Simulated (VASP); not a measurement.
# Pt2Br (F-43m) in VASP: notebook

The runs below take Pt2Br through single point, with PBE.

All numbers are computed with VASP 6.6.1; they aren't measurements. Logs are shortened: lines on timing, memory, paths and dates and some standing lists are left out, and cuts for length are marked.

### Step 1. The cell of the first run

Symmetry: F-43m, No. 216, cubic system. The conventional cell has a = 6.267 Å, b = 6.267 Å, c = 6.267 Å, α = 90.00°, β = 90.00°, γ = 90.00°. Within 3.6 Å of Pt (site symmetry -43m) lie 4 Pt at 2.71 Å and 4 Br at 2.71 Å. Within 3.6 Å of Pt (site symmetry -43m) lie 4 Pt at 2.71 Å and 6 Br at 3.13 Å. Br (site symmetry -43m) has 10 Pt at 2.71 to 3.13 Å within 3.6 Å.

The cell was generated, and may not be a known phase.

### Step 2. Single point, PBE, collinear spin

INCAR

```
SYSTEM = Pt2Br
PREC = Accurate ; ENCUT = 500
EDIFF = 1E-6 ; ISMEAR = 0
SIGMA = 0.1 ; LREAL = .FALSE.
LASPH = .TRUE. ; NELM = 200
ALGO = Normal ; ISIF = 2
LWAVE = .FALSE. ; LCHARG = .FALSE.
ISPIN = 2 ; MAGMOM = 1 1 0
LORBIT = 11 ; LMAXMIX = 4
GGA = PE ; NBANDS = 24
GGA_COMPAT = .FALSE.
```

KPOINTS

```
Automatic mesh
0
G
  6 6 6
  0 0 0
```

POSCAR

```
Pt2Br
1.0
    0.0000000000      3.1337223400      3.1337223400
    3.1337223400      0.0000000000      3.1337223400
    3.1337223400      3.1337223400      0.0000000000
Pt Br
2 1
Direct
    0.2500000000      0.2500000000      0.2500000000
    0.5000000000      0.5000000000      0.5000000000
    0.0000000000      0.0000000000      0.0000000000
```

Potentials or basis: VASP PAW PBE potentials, release 64 (Pt, Br).

Command:

```console
> cat potpaw_PBE.64/Pt/POTCAR potpaw_PBE.64/Br/POTCAR > POTCAR
> mpirun -np 1 vasp_std > vasp.out
```

OUTCAR:

```text
SYSTEM = Pt2Br
   PREC = Accurate
   ENCUT = 500
   EDIFF = 1E-6
   ISMEAR = 0
   LREAL = .FALSE.
   LASPH = .TRUE.
   NELM = 200
   ISIF = 2
   ISPIN = 2
   LORBIT = 11
   GGA = PE

 ion  position               nearest neighbor table
   1  0.250  0.250  0.250-   3 2.71   3 2.71   3 2.71   2 2.71   2 2.71   2 2.71   3 2.71   2 2.71

   2  0.500  0.500  0.500-   1 2.71   1 2.71   1 2.71   1 2.71   3 3.13   3 3.13   3 3.13   3 3.13
                             3 3.13   3 3.13
   3  0.000  0.000  0.000-   1 2.71   1 2.71   1 2.71   1 2.71   2 3.13   2 3.13   2 3.13   2 3.13
                             2 3.13   2 3.13

  LATTYP: Found a face centered cubic cell.
 ALAT       =     6.2674446800

  Lattice vectors:

 A1 = (   0.0000000000,   3.1337223400,   3.1337223400)
 A2 = (   3.1337223400,   0.0000000000,   3.1337223400)
 A3 = (   3.1337223400,   3.1337223400,   0.0000000000)

Analysis of symmetry for initial positions (statically):
=====================================================================
 Subroutine PRICEL returns:
 Original cell was already a primitive cell.

 Routine SETGRP: Setting up the symmetry group for a
 face centered cubic supercell.

 Subroutine GETGRP returns: Found 24 space group operations
 (whereof 24 operations were pure point group operations)
 out of a pool of 48 trial point group operations.

The static configuration has the point symmetry T_d .

Analysis of symmetry for dynamics (positions and initial velocities):
=====================================================================
 Subroutine PRICEL returns:
 Original cell was already a primitive cell.

 Routine SETGRP: Setting up the symmetry group for a
 face centered cubic supercell.

 Subroutine GETGRP returns: Found 24 space group operations
 (whereof 24 operations were pure point group operations)
 out of a pool of 48 trial point group operations.

The dynamic configuration has the point symmetry T_d .

Analysis of structural, dynamic, and magnetic symmetry:
=====================================================================
 Subroutine PRICEL returns:
 Original cell was already a primitive cell.

 Routine SETGRP: Setting up the symmetry group for a
 face centered cubic supercell.

 Subroutine GETGRP returns: Found 24 space group operations
 (whereof 24 operations were pure point group operations)
 out of a pool of 48 trial point group operations.

The overall configuration has the point symmetry T_d .

 Subroutine INISYM returns: Found 24 space group operations
 (whereof 24 operations are pure point group operations),
 and found     1 'primitive' translations

----------------------------------------------------------------------------------------

                                     Primitive cell

  volume of cell :      61.5477

  direct lattice vectors                    reciprocal lattice vectors
     0.000000000  3.133722340  3.133722340    -0.159554659  0.159554659  0.159554659
     3.133722340  0.000000000  3.133722340     0.159554659 -0.159554659  0.159554659
     3.133722340  3.133722340  0.000000000     0.159554659  0.159554659 -0.159554659

  length of vectors
     4.431752634  4.431752634  4.431752634     0.276356776  0.276356776  0.276356776

  position of ions in fractional coordinates (direct lattice)
     0.250000000  0.250000000  0.250000000
     0.500000000  0.500000000  0.500000000
     0.000000000  0.000000000  0.000000000

  ion indices of the primitive-cell ions
   primitive index   ion index
                 1           1
                 2           2
                 3           3

----------------------------------------------------------------------------------------

 KPOINTS: Automatic mesh

Automatic generation of k-mesh.
 Grid dimensions read from file:
 generate k-points for:    6    6    6

 Generating k-lattice:

  Cartesian coordinates                     Fractional coordinates (reciprocal lattice)
    -0.026592443  0.026592443  0.026592443     0.166666667  0.000000000  0.000000000
     0.026592443 -0.026592443  0.026592443     0.000000000  0.166666667  0.000000000
     0.026592443  0.026592443 -0.026592443     0.000000000  0.000000000  0.166666667

  Length of vectors
     0.046059463  0.046059463  0.046059463

  Shift w.r.t. Gamma in fractional coordinates (k-lattice)
     0.000000000  0.000000000  0.000000000

 Subroutine IBZKPT returns following result:
 ===========================================

 Found     16 irreducible k-points:

 Following reciprocal coordinates:
            Coordinates               Weight
  0.000000  0.000000  0.000000      1.000000
  0.166667  0.000000  0.000000      8.000000
  0.333333  0.000000  0.000000      8.000000
  0.500000  0.000000  0.000000      4.000000
  0.166667  0.166667  0.000000      6.000000
  0.333333  0.166667  0.000000     24.000000
[... 8 lines left out ...]
 -0.333333  0.333333  0.166667     24.000000
 -0.333333  0.500000  0.166667     12.000000
   k-points           NKPTS =     16   k-points in BZ     NKDIM =     16   number of bands    NBANDS=     24
   number of dos      NEDOS =    301   number of ions     NIONS =      3
   total plane-waves  NPLWV =  32768
   dimension x,y,z NGX =    32 NGY =   32 NGZ =   32
   dimension x,y,z NGXF=    64 NGYF=   64 NGZF=   64
   ions per type =               2   1
   NGX,Y,Z   is equivalent  to a cutoff of  12.00, 12.00, 12.00 a.u.
   NGXF,Y,Z  is equivalent  to a cutoff of  24.01, 24.01, 24.01 a.u.
 SYSTEM =  Pt2Br
   PREC   = accura    normal or accurate (medium, high low for compatibility)
   ISTART =      0    job   : 0-new  1-cont  2-samecut
   ICHARG =      2    charge: 1-file 2-atom 10-const
   ISPIN  =      2    spin polarized calculation?
   LNONCOLLINEAR =      F non collinear calculations
   LSORBIT =      F    spin-orbit coupling
   LASPH  =      T    aspherical Exc in radial PAW
   ENCUT  =  500.0 eV  36.75 Ry    6.06 a.u.   8.08  8.08  8.08*2*pi/ulx,y,z
   NELM   =    200;   NELMIN=  2; NELMDL= -5     # of ELM steps
   EDIFF  = 0.1E-05   stopping-criterion for ELM
   LREAL  =      F    real-space projection
   EDIFFG = 0.1E-04   stopping-criterion for IOM
   NSW    =      0    number of steps for IOM
   IBRION =     -1    ionic relax: 0-MD 1-quasi-New 2-CG
   NFREE  =      0    steps in history (QN), initial steepest desc. (CG)
   ISIF   =      2    stress and relaxation
   ISYM   =      2    0-nonsym 1-usesym 2-fastsym
   POTIM  = 0.5000    time-step for ionic-motion
   TEBEG  =    0.0;   TEEND  =   0.0 temperature during run
   PSTRESS=    0.0 pullay stress
   NELECT =      27.0000    total number of electrons
   NUPDOWN=      -1.0000    fix difference up-down
   EMIN   =  10.00;   EMAX   =-10.00  energy-range for DOS
   EFERMI =   0.00;   METHOD = LEGACY
   ISMEAR =     0;   SIGMA  =   0.10  broadening in eV -4-tet -1-fermi 0-gaus
   EFERMI_NEDOS =   21; number of points for ismear=-14 and -15
   IALGO  =     38    algorithm
   IMIX   =      4    mixing-type and parameters
     AMIX     =   0.40;   BMIX     =  1.00
     AMIX_MAG =   1.60;   BMIX_MAG =  1.00
  volume/ion in A,a.u.               =      20.52       138.45
  Fermi-wavevector in a.u.,A,eV,Ry     =   1.243919  2.350667 21.052777  1.547335
  Thomas-Fermi vector in A             =   2.378209
   LORBIT       =     11    0 simple, 1 ext, 2 COOP (PROOUT), +10 PAW based schemes
   GGA     = PE    functional components
   LHFCALC =     F    Hartree Fock is set to
   AEXX    =    0.0000 exact exchange contribution
   IVDW    =     0    specifies the selected vdW correction
   LEPSILON=     F    determine dielectric tensor
   LRPA    =     F    only Hartree local field effects (RPA)
 spin polarized calculation
 Gauss-broadening in eV      SIGMA  =   0.10
  energy-cutoff  :      500.00
  volume of cell :       61.55
 maximum number of plane-waves:      1588
   NGX = 17   NGY = 17   NGZ = 17

 number of electron      27.0000002 magnetization       1.2168865

 Free energy of the ion-electron system (eV)
  ---------------------------------------------------
  ext. energy  EPLUGINS =         0.00000000
  ---------------------------------------------------
  free energy    TOTEN  =       -11.37385586 eV

  energy without entropy =      -11.34411768  energy(sigma->0) =      -11.35898677

 E-fermi :   6.5503     XC(G=0): -11.0259

 val. band max:        6.5473686896   @ k =   0.5000   0.0000   0.0000
 cond. band min:       6.5671192298   @ k =   0.3333   0.0000   0.0000
 fundamental gap:      0.0197505402
 Fermi energy:         6.5503237897

 spin component 1

 k-point     1 :       0.0000    0.0000    0.0000
  band No.  band energies     occupation
      1     -10.3235      1.00000
      2       0.7190      1.00000
      3       0.7190      1.00000
      4       0.7190      1.00000
      5       2.3690      1.00000
      6       2.5720      1.00000
[... 16 lines left out ...]
     23      17.9352      0.00000
     24      18.5955      0.00000

 k-point     2 :       0.1667    0.0000    0.0000
  band No.  band energies     occupation
      1     -10.2551      1.00000
      2       0.0842      1.00000
      3       0.6437      1.00000
      4       0.6437      1.00000
      5       2.7916      1.00000
      6       2.7917      1.00000
[... 16 lines left out ...]
     23      19.6806      0.00000
     24      19.6806      0.00000

 k-point     3 :       0.3333    0.0000    0.0000
  band No.  band energies     occupation
      1     -10.1161      1.00000
      2      -0.5586      1.00000
      3       0.5473      1.00000
      4       0.5473      1.00000
      5       2.7189      1.00000
      6       2.8710      1.00000
[... 16 lines left out ...]
     23      20.4102      0.00000
     24      20.8902      0.00000
[... 298 lines left out ...]
 k-point    15 :      -0.3333    0.3333    0.1667
  band No.  band energies     occupation
      1     -10.0098      1.00000
      2      -0.2572      1.00000
      3       0.4567      1.00000
      4       0.7440      1.00000
      5       2.3815      1.00000
      6       2.7196      1.00000
[... 16 lines left out ...]
     23      19.3996      0.00000
     24      20.6634      0.00000

 k-point    16 :      -0.3333    0.5000    0.1667
  band No.  band energies     occupation
      1     -10.0007      1.00000
      2      -0.1202      1.00000
      3       0.6462      1.00000
      4       0.9090      1.00000
      5       2.1793      1.00000
      6       2.7821      1.00000
[... 16 lines left out ...]
     23      19.8418      0.00000
     24      20.9811      0.00000
 Fermi energy:         6.5503237897

 spin component 2

 k-point     1 :       0.0000    0.0000    0.0000
  band No.  band energies     occupation
      1     -10.1761      1.00000
      2       0.9285      1.00000
      3       0.9285      1.00000
      4       0.9285      1.00000
      5       2.4958      1.00000
      6       2.7847      1.00000
[... 16 lines left out ...]
     23      18.0753      0.00000
     24      18.7168      0.00000

 k-point     2 :       0.1667    0.0000    0.0000
  band No.  band energies     occupation
      1     -10.1066      1.00000
      2       0.2473      1.00000
      3       0.8447      1.00000
      4       0.8447      1.00000
      5       3.0251      1.00000
      6       3.0251      1.00000
[... 16 lines left out ...]
     23      19.8089      0.00000
     24      19.8089      0.00000

 k-point     3 :       0.3333    0.0000    0.0000
  band No.  band energies     occupation
      1      -9.9652      1.00000
      2      -0.4273      1.00000
      3       0.7343      1.00000
      4       0.7343      1.00000
      5       3.0392      1.00000
      6       3.1700      1.00000
[... 16 lines left out ...]
     23      20.5427      0.00000
     24      21.0048      0.00000
[... 298 lines left out ...]
 k-point    15 :      -0.3333    0.3333    0.1667
  band No.  band energies     occupation
      1      -9.8566      1.00000
      2      -0.1373      1.00000
      3       0.6221      1.00000
      4       0.9082      1.00000
      5       2.6519      1.00000
      6       3.0515      1.00000
[... 16 lines left out ...]
     23      19.5014      0.00000
     24      20.7605      0.00000

 k-point    16 :      -0.3333    0.5000    0.1667
  band No.  band energies     occupation
      1      -9.8472      1.00000
      2      -0.0008      1.00000
      3       0.8174      1.00000
      4       1.0550      1.00000
      5       2.4379      1.00000
      6       3.1153      1.00000
[... 16 lines left out ...]
     23      19.9459      0.00000
     24      21.0946      0.00000

------------------------ aborting loop because EDIFF is reached ----------------------------------------

  FORCE on cell =-STRESS in cart. coord.  units (eV):
  Direction    XX          YY          ZZ          XY          YZ          ZX
  --------------------------------------------------------------------------------------
  -------------------------------------------------------------------------------------
  Total        1.2318575      1.2318575      1.2318575      0.0000000      0.0000000      0.0000000
  in kB       32.0670866     32.0670866     32.0670866      0.0000000      0.0000000      0.0000000
  external PRESSURE =      32.0670866 kB  Pullay stress =       0.0000000 kB

 VOLUME and BASIS-vectors are now :
 -----------------------------------------------------------------------------
  energy-cutoff  :      500.00
  volume of cell :       61.55
      direct lattice vectors                 reciprocal lattice vectors
     0.000000000  3.133722340  3.133722340    -0.159554659  0.159554659  0.159554659
     3.133722340  0.000000000  3.133722340     0.159554659 -0.159554659  0.159554659
     3.133722340  3.133722340  0.000000000     0.159554659  0.159554659 -0.159554659

 POSITION                                       TOTAL-FORCE (eV/Angst)
 -----------------------------------------------------------------------------------
      1.56686      1.56686      1.56686        -0.000000     -0.000000     -0.000000
      3.13372      3.13372      3.13372         0.000000      0.000000      0.000000
      0.00000      0.00000      0.00000        -0.000000      0.000000     -0.000000
 -----------------------------------------------------------------------------------
    total drift:                                0.000000      0.000000      0.000000

  FREE ENERGIE OF THE ION-ELECTRON SYSTEM (eV)
  ---------------------------------------------------
  free  energy   TOTEN  =       -11.3738558634 eV

  energy  without entropy=      -11.3441176785  energy(sigma->0) =      -11.35898677

 total charge

# of ion       s       p       d       tot
------------------------------------------
    1        0.591   0.432   8.103   9.126
    2        0.583   0.298   8.187   9.068
    3        1.661   2.997   0.079   4.736
--------------------------------------------------
tot          2.835   3.728  16.368  22.931

 magnetization (x)

# of ion       s       p       d       tot
------------------------------------------
    1       -0.002  -0.006   0.535   0.526
    2       -0.005   0.012   0.483   0.490
    3        0.007   0.131   0.002   0.140
--------------------------------------------------
tot         -0.001   0.137   1.020   1.156
```

It took 81 s on 1 thread of Intel Xeon 8481C, shared host; peak memory 0.22 GiB.

Results:

* Free energy: -11.3739 eV
* Pressure: 3.2 GPa
* Net moment: 1.22 μB per cell
* Site moments: Pt +0.53, +0.49; Br +0.14 μB
* Valence electrons inside the program's atomic spheres: Pt 9.13, 9.07; Br 4.74

Levels at points of the mesh, in eV from the Fermi level:
Spin up:
| k point | band 10 | band 11 | band 12 | band 13 | band 14 | band 15 | band 16 | band 17 | band 18 | band 19 |
| --- | --- | --- | --- | --- | --- | --- | --- | --- | --- | --- |
| (0.00, 0.00, 0.00) | -2.85 | -0.61 | -0.61 | -0.38 | -0.38 | -0.38 | 6.88 | 6.88 | 6.88 | 7.26 |
| (0.50, 0.00, 0.00) | -1.39 | -1.15 | -1.15 | -0.17 | -0.07 | -0.07 | 2.55 | 4.94 | 4.94 | 8.74 |
| (0.50, 0.50, 0.00) | -2.12 | -2.03 | -0.99 | -0.70 | -0.70 | 0.75 | 3.45 | 6.23 | 7.01 | 7.01 |
Spin down:
| k point | band 10 | band 11 | band 12 | band 13 | band 14 | band 15 | band 16 | band 17 |
| --- | --- | --- | --- | --- | --- | --- | --- | --- |
| (0.00, 0.00, 0.00) | -2.54 | -0.34 | -0.34 | -0.03 | -0.03 | -0.03 | 7.02 | 7.02 |
| (0.50, 0.00, 0.00) | -1.05 | -0.87 | -0.87 | 0.00 | 0.27 | 0.27 | 2.79 | 5.07 |
| (0.50, 0.50, 0.00) | -1.91 | -1.83 | -0.67 | -0.28 | -0.28 | 1.06 | 3.69 | 6.39 |

Caveat: the cell stands under pressure; spin-orbit coupling is left out, which moves the levels of the heavy elements.

### Step 3. Single point, PBE, collinear spin

This run uses another cell than the first one, of 21.17 Å³/atom.

INCAR

```
SYSTEM = Pt2Br
ALGO = Normal
EDIFF = 1E-6
ENCUT = 500
GGA = PE
GGA_COMPAT = .FALSE.
ISIF = 2
ISMEAR = 0
ISPIN = 2
LASPH = .TRUE.
LCHARG = .FALSE.
LMAXMIX = 4
LORBIT = 11
LREAL = .FALSE.
LWAVE = .FALSE.
MAGMOM = 0.58 0.52 0.15
NBANDS = 24
NELM = 200
PREC = Accurate
SIGMA = 0.1
```

KPOINTS

```
k-points
0
G
  12 12 12
  0 0 0
```

POSCAR

```
Pt2Br
1.0
    0.0000000000      3.1667739822      3.1667739822
    3.1667739822      0.0000000000      3.1667739822
    3.1667739822      3.1667739822      0.0000000000
Pt Br
2 1
Direct
    0.2500000000      0.2500000000      0.2500000000
    0.5000000000      0.5000000000      0.5000000000
    0.0000000000      0.0000000000      0.0000000000
```

Potentials or basis: VASP PAW PBE potentials, release 64 (Pt, Br).

Command:

```console
> cat potpaw_PBE.64/Pt/POTCAR potpaw_PBE.64/Br/POTCAR > POTCAR
> mpirun -np 1 vasp_std > vasp.out
```

It took 6.1 min on 1 thread of Intel Xeon 8481C, shared host; peak memory 0.34 GiB.

Results (log left out):

```yaml
Free_energy: -11.3953 eV
Pressure: -0.1 GPa
Net_moment: 1.18 μB per cell
Site_moments: Pt +0.52, +0.48; Br +0.12 μB
Valence_electrons_inside_the_program's_atomic_spheres: Pt 9.07, 9.02; Br 4.73
```

Levels at points of the mesh, in eV from the Fermi level:
Spin up:
| k point | band 12 | band 13 | band 14 | band 15 | band 16 | band 17 |
| --- | --- | --- | --- | --- | --- | --- |
| (0.00, 0.00, 0.00) | -0.60 | -0.37 | -0.37 | -0.37 | 6.82 | 6.82 |
| (0.50, 0.00, 0.00) | -1.10 | -0.11 | -0.09 | -0.09 | 2.43 | 4.94 |
| (0.50, 0.50, 0.00) | -0.96 | -0.67 | -0.67 | 0.72 | 3.31 | 6.24 |
Spin down:
```tsv
k point	band 11	band 12	band 13	band 14	band 15	band 16
(0.00, 0.00, 0.00)	-0.34	-0.34	-0.04	-0.04	-0.04	6.95
(0.50, 0.00, 0.00)	-0.83	-0.83	0.05	0.24	0.24	2.66
(0.50, 0.50, 0.00)	-1.76	-0.65	-0.26	-0.26	1.02	3.53
```

Caveat: spin-orbit coupling is left out, which moves the levels of the heavy elements.
